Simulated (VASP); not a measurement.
KCl, 4 atoms in the cell. Symmetry: P6_3/mmc, No. 194, hexagonal system. The conventional cell has a = 4.340 Å, b = 4.340 Å, c = 7.636 Å, α = 90.00°, β = 90.00°, γ = 120.00°. K (site symmetry -3m) has 6 Cl at 3.15 Å and 2 K at 3.82 Å within 4.1 Å. Cl (site symmetry -6m2) has 6 K at 3.15 Å within 4.1 Å. 

```yaml
Program: VASP 6.6.1
Task: single point
Functional: HSE06
Potentials_or_basis: VASP PAW PBE potentials, release 64 (K_sv, Cl)
Cutoff: 520 eV
k_mesh: 6 × 6 × 2
Occupations: gaussian, width 0.01 eV
Spin: no spin polarisation
Dipole_correction: no
Grid_for_exact_exchange_PRECFOCK: Normal
Further_INCAR_settings: ALGO = Normal; EDIFF = 1e-07; NBANDS = 24
Share_of_exact_exchange: 0.25
Screening_parameter: 0.2079 1/Å
```

Potentials or basis: VASP PAW PBE potentials, release 64 (K_sv, Cl).

Command:

```bash
$ cat potpaw_PBE.64/K_sv/POTCAR potpaw_PBE.64/Cl/POTCAR > POTCAR
$ cp INCAR.step1 INCAR
$ mpirun -np 2 vasp_std > vasp.out
$ cp INCAR.step2 INCAR
$ mpirun -np 2 vasp_std > vasp.out
```

Hardware: 2 MPI ranks on Intel(R) Xeon(R) Platinum 8259CL CPU @ 2.50GHz (Skylake/Cascade Lake), with other jobs on the host.

Q: How long does it take, and how much memory?

A: It took 51 min on 2 MPI ranks on Intel(R) Xeon(R) Platinum 8259CL CPU @ 2.50GHz (Skylake/Cascade Lake) (shared host), peak memory 0.4 GiB a rank. Counts: k points 14.
